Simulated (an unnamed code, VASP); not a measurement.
# Two plane-wave programs on ZrB

Contents of INCAR:

```
PREC = Accurate
ENCUT = 600
EDIFF = 1E-7
ISMEAR = -1
SIGMA = 0.05
LREAL = False
LASPH = True
NELM = 150
ALGO = Normal
ISIF = 3
LWAVE = False
LCHARG = False
LMAXMIX = 4
LDAU = True
LDAUTYPE = 2
LDAUL = 2 -1
LDAUU = 2 0
LDAUJ = 0 0
LDAUPRINT = 1
GGA = CA
IBRION = 2
NSW = 60
EDIFFG = -0.01
```

The input KPOINTS:

```
Automatic mesh
0
Gamma
  10 10 10
```

POSCAR

```
ZrB
1.0
    0.0000000000      2.3250000000      2.3250000000
    2.3250000000      0.0000000000      2.3250000000
    2.3250000000      2.3250000000      0.0000000000
Zr B
1 1
Direct
    0.0000000000      0.0000000000      0.0000000000
    0.5000000000      0.5000000000      0.5000000000
```

The input input.yaml:

```yaml
crystal:
  lattice:
    - [0.0, 2.325, 2.325]
    - [2.325, 0.0, 2.325]
    - [2.325, 2.325, 0.0]
  atoms:
    - { symbol: Zr, position: [0.0, 0.0, 0.0] }
    - { symbol: B, position: [0.5, 0.5, 0.5] }
hamiltonian:
  xc: lda
  pseudopotentials: { kind: paw }
  hubbard: { sites: [{ species: Zr, l: d, u_eff: 2.0 }] }
kpoints:
  mp_grid: { grid: [10, 10, 10] }
scf:
  occupations: { method: fermi_dirac, width: 0.05 }
output:
  forces: true
  stress: true
  eigenvalues: true
relax:
  f_tol: 0.01
  max_steps: 40
  cell: { stress_tol: 0.05 }
```

Alike in both runs: task relaxation of cell and atoms; functional LDA; k mesh 10 × 10 × 10; occupations fermi-dirac, width 0.05 eV; no spin polarisation; Hubbard terms Zr d U = 2.0 eV.

```csv
,VASP,unnamed code
version,VASP 6.6.1,unnamed code
potentials or method,"VASP PAW LDA potentials, release 64 (Zr_sv, B)",unnamed-code PAW
plane-wave cutoff (eV),600,420
valence electrons in the cell,15,15
```

```csv
,VASP,unnamed code,unnamed code less VASP
"gap on the k mesh at the Fermi level, each at its own relaxed structure (eV)",none,none,-
relaxed volume (Å³/atom),14.48,14.30,-0.179
relaxed cell length with the largest relative difference (Å),3.447,3.433,-0.0142
```

LDA's correlation is that of Perdew and Zunger in VASP and of Perdew and Wang (1992) in the unnamed code. The programs project onto different local orbitals, so the same U acts differently, and such runs can settle in different states. A gap of «none» marks a metal or a gap that the smearing closes.

Noted on VASP's run: the volume moved by over 15 %. Noted on the unnamed code's run: the plane-wave basis is chosen anew once the cell has moved, so the energies of steps on either side of that aren't comparable.

Time and hardware:

- unnamed code: 5 s of wall time on 2 threads of an Arm Neoverse V2, started by `dft run input.yaml --threads 2 --pin off --max-ram 5632MiB --backend cpu --events-out ev --progress --plain --runs-dir out`.

Each time is that of a single run on a host shared with other jobs, which can slow it. The unnamed code's time covers its whole relaxation, of 7 steps. The unnamed code was a development build.
